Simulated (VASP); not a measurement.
Set up this calculation in VASP 6.6.1, as the native input.

| Item | Value |
| --- | --- |
| Task | single point |
| Functional | LDA |
| Potentials or basis | VASP PAW LDA potentials, release 64 (Li_sv, Nb_sv, O) |
| Cutoff | 750 eV |
| k mesh | 6 × 6 × 6 |
| Occupations | gaussian, width 0.05 eV |
| Spin | no spin polarisation |
| Dipole correction | no |
| Further INCAR settings | ALGO = Normal; EDIFF = 1e-06; NBANDS = 45 |

The structure of LiNbO3 lies in POSCAR:

```
LiNbO3
1.0
    2.6562687191      1.5335974600      4.4157811186
   -2.6562687191      1.5335974600      4.4157811186
    0.0000000000     -3.0671949200      4.4157811187
Li Nb O
2 2 6
Direct
    0.2820532489      0.2820532489      0.2820532489
    0.7820532489      0.7820532489      0.7820532489
    0.9985425380      0.9985425380      0.9985425380
    0.4985425380      0.4985425380      0.4985425380
    0.1062571809      0.3667678423      0.7180491900
    0.7180491900      0.1062571809      0.3667678423
    0.3667678423      0.7180491900      0.1062571809
    0.2180491900      0.8667678423      0.6062571809
    0.8667678423      0.6062571809      0.2180491900
    0.6062571809      0.2180491900      0.8667678423
```

The input as run:

INCAR

```
  ALGO = Normal
  EDIFF = 1E-6
  ENCUT = 750
  GGA_COMPAT = F
  ISIF = 2
  ISMEAR = 0
  LASPH = T
  LCHARG = F
  LREAL = F
  LWAVE = F
  NBANDS = 45
  NELM = 120
  PREC = Accurate
  SIGMA = 0.05
```

KPOINTS

```
k-points
0
Gamma
  6 6 6
```

Potentials or basis: VASP PAW LDA potentials, release 64 (Li_sv, Nb_sv, O).

Run with:

```bash
$ cat potpaw_LDA.64/Li_sv/POTCAR potpaw_LDA.64/Nb_sv/POTCAR potpaw_LDA.64/O/POTCAR > POTCAR
$ mpirun -np 1 vasp_std > vasp.out
```

Results of the run:

```
Pressure               : -14.1 GPa
Largest force          : 0.879 eV/Å
Band gap on the k mesh : 3.14 eV (least direct gap 3.20 eV)
```

Caveat: the stress differs along the axes, from -19 to -4 GPa.

It took 7 min on 1 thread of Oxide Virtual Turin-like Processor (shared host), peak memory 0.36 GiB.
